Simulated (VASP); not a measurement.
Er3H:

```
CELL_PARAMETERS angstrom
4.75303 0.00000 0.00000
0.00000 4.75303 0.00000
0.00000 0.00000 4.75303
ATOMIC_POSITIONS crystal
Er 0.00000 0.50000 0.50000
Er 0.50000 0.00000 0.50000
Er 0.50000 0.50000 0.00000
H 0.50000 0.50000 0.50000
```

The cell was generated, and may not be a known phase.

```yaml
Program: VASP 6.6.1
Task: relaxation of cell and atoms
Functional: PBE
Potentials_or_basis: VASP PAW PBE potentials, release 64 (Er, H)
Cutoff: 690 eV
k_mesh: 10 × 10 × 10
Occupations: gaussian, width 0.1 eV
Spin: no spin polarisation
```

At the start: pressure 2.6 GPa; volume 26.84 Å³/atom.

How do energy, volume and symmetry change on relaxing?

Over 4 steps the energy falls by 24.7 meV/atom and the volume is 30.22 Å³/atom (+12.6 %); space group Pm-3m (No. 221, to 0.1 Å) before and after.

The path:
| step | energy change (eV) | largest force (eV/Å) | pressure (GPa) | volume (Å³) |
| --- | --- | --- | --- | --- |
| 1 | 0.0000 | 0.0000 | 2.58 | 107.38 |
| 2 | -0.0774 | 0.0000 | 1.10 | 114.25 |
| 3 | -0.0963 | 0.0000 | -0.33 | 123.05 |
| 4 | -0.0988 | 0.0000 | -0.01 | 120.87 |

Final structure:
```
Er H
1.0
     4.94432    0.00000    0.00000
     0.00000    4.94432    0.00000
     0.00000    0.00000    4.94432
Er H
3 1
Direct
  0.00000 0.50000 0.50000
  0.50000 0.00000 0.50000
  0.50000 0.50000 0.00000
  0.50000 0.50000 0.50000
```

Caveat: semilocal functionals describe open f shells poorly, which spoils levels, moments and volumes.

Time and hardware: the PBE cell relaxation behind this (4 atoms in its input) took 40 min on 4 MPI ranks of Intel Xeon Platinum 8488C (Sapphire Rapids). Launch command: `mpirun -np 4 vasp_std > vasp.out`. The host was shared with other jobs.
